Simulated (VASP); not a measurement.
Input of a VASP 6.6.1 run:

INCAR

```
SYSTEM = TiTeS
  ALGO = Normal
  EDIFF = 1E-6
  ENCUT = 500
  GGA = PS
  GGA_COMPAT = .FALSE.
  ISIF = 2
  ISMEAR = -1
  LASPH = .TRUE.
  LCHARG = .FALSE.
  LMAXMIX = 4
  LORBIT = 11
  LORBMOM = .TRUE.
  LREAL = .FALSE.
  LSORBIT = .TRUE.
  LWAVE = .FALSE.
  MAGMOM = 0 0 0 0 0 0 0 0 0
  NBANDS = 37
  NELM = 200
  PREC = Accurate
  SIGMA = 0.05
```

The input KPOINTS:

```
k-points
0
G
  6 6 4
  0 0 0
```

The input POSCAR:

```
TiTeS
1.0
    3.6035010000      0.0000000000      0.0000000000
   -1.8017505000      3.1207234086      0.0000000000
    0.0000000000      0.0000000000      6.5255860000
Ti Te S
1 1 1
Direct
    0.3333330000      0.6666670000      0.0332650000
    0.0000000000      0.0000000000      0.7470100000
    0.6666670000      0.3333330000      0.2197240000
```

Potentials or basis: VASP PAW PBE potentials, release 64 (Ti_sv, Te, S).

Launch:

```bash
$ cat potpaw_PBE.64/Ti_sv/POTCAR potpaw_PBE.64/Te/POTCAR potpaw_PBE.64/S/POTCAR > POTCAR
$ mpirun -np 1 vasp_ncl > vasp.out
```

Task: What does it give for the pressure?

Result: -2.5 GPa.

Task: What does it give for the net moment?

Result: 0.00 μB per cell.

Moments on the atoms (μB; x, y, z):
```
Ti  0.00 0.00 0.00
Te  0.00 0.00 0.00
S   0.00 0.00 0.00
```

Caveat: the PAW data sets were made with another functional, which shifts forces and pressure a little; this functional lacks dispersion, which binds layers or chains, so the pressure and a relaxed spacing across them are unreliable.

Time and hardware: the PBEsol single point with spin-orbit coupling behind this (3 atoms in its input) took 5.5 min of wall time on one MPI rank of Intel Xeon 8481C. The host was shared with other jobs, which can slow a run.
